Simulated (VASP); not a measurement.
Write the native input for VASP 6.6.1 that does the following.

* Task: single point
* Functional: r2SCAN
* Dispersion: rVV10
* Potentials or basis: VASP PAW PBE potentials, release 64 (Cd, I)
* Cutoff: 550 eV
* k mesh: 6 × 6 × 2
* Occupations: fermi-dirac, width 0.02 eV
* Spin: no spin polarisation
* Dipole correction: no
* Further INCAR settings: ALGO = Normal; EDIFF = 1e-06; NBANDS = 64

The system is CdI2.

```
CELL_PARAMETERS angstrom
4.24878 0.00000 0.00000
-2.12439 3.67955 0.00000
0.00000 0.00000 27.54180
ATOMIC_POSITIONS crystal
Cd 0.00000 0.00000 0.00000
Cd 0.66667 0.33333 0.74997
Cd 0.33333 0.66667 0.25003
Cd 0.00000 0.00000 0.50000
I 0.00000 0.00000 0.31241
I 0.66667 0.33333 0.43762
I 0.00000 0.00000 0.68759
I 0.33333 0.66667 0.56238
I 0.33333 0.66667 0.81237
I 0.66667 0.33333 0.93761
I 0.66667 0.33333 0.18763
I 0.33333 0.66667 0.06239
```

The input as run:

POSCAR

```
CdI2
1.0
    4.2487756728      0.0000000000      0.0000000000
   -2.1243878364      3.6795476676      0.0000000000
    0.0000000000      0.0000000000     27.5417983332
Cd I
4 8
Direct
    0.0000000000      0.0000000000      0.0000000000
    0.6666666667      0.3333333333      0.7499739579
    0.3333333333      0.6666666667      0.2500260421
    0.0000000000      0.0000000000      0.5000000000
    0.0000000000      0.0000000000      0.3124075791
    0.6666666667      0.3333333333      0.4376159296
    0.0000000000      0.0000000000      0.6875924209
    0.3333333333      0.6666666667      0.5623840704
    0.3333333333      0.6666666667      0.8123694162
    0.6666666667      0.3333333333      0.9376074305
    0.6666666667      0.3333333333      0.1876305838
    0.3333333333      0.6666666667      0.0623925695
```

INCAR.step1

```
SYSTEM = CdI2
ALGO = Normal
EDIFF = 1E-5
ENCUT = 550
GGA = PE
GGA_COMPAT = .FALSE.
ISMEAR = -1
LASPH = .TRUE.
LCHARG = .FALSE.
LREAL = .FALSE.
LWAVE = .TRUE.
NBANDS = 64
NELM = 120
PREC = Accurate
SIGMA = 0.02
```

INCAR.step2

```
SYSTEM = CdI2
ALGO = Normal
BPARAM = 11.95
CPARAM = 0.0093
EDIFF = 1E-6
ENCUT = 550
GGA_COMPAT = .FALSE.
ISIF = 2
ISMEAR = -1
ISTART = 1
IVDW_NL = 2
LASPH = .TRUE.
LCHARG = .FALSE.
LMIXTAU = .TRUE.
LREAL = .FALSE.
LUSE_VDW = .TRUE.
LWAVE = .FALSE.
METAGGA = R2SCAN
NBANDS = 64
NELM = 120
PREC = Accurate
SIGMA = 0.02
```

KPOINTS

```
k-points
0
G
  6 6 2
  0 0 0
```

Potentials or basis: VASP PAW PBE potentials, release 64 (Cd, I).

Run with:

```sh
$ cat potpaw_PBE.64/Cd/POTCAR potpaw_PBE.64/I/POTCAR > POTCAR
$ cp INCAR.step1 INCAR
$ mpirun -np 1 vasp_std > vasp.out
$ cp INCAR.step2 INCAR
$ mpirun -np 1 vasp_std > vasp.out
```

It gave:

- Pressure: 0.2 GPa
- Largest force: 0.039 eV/Å
- Band gap on the k mesh: 2.64 eV (least direct gap 2.79 eV)

Caveat: the PAW data sets were made with another functional, which shifts forces and pressure a little; spin-orbit coupling is left out, which moves the levels of the heavy elements.

It took 74 min on 1 thread of Oxide Virtual Turin-like Processor, with other jobs on the host, peak memory 1.5 GiB.
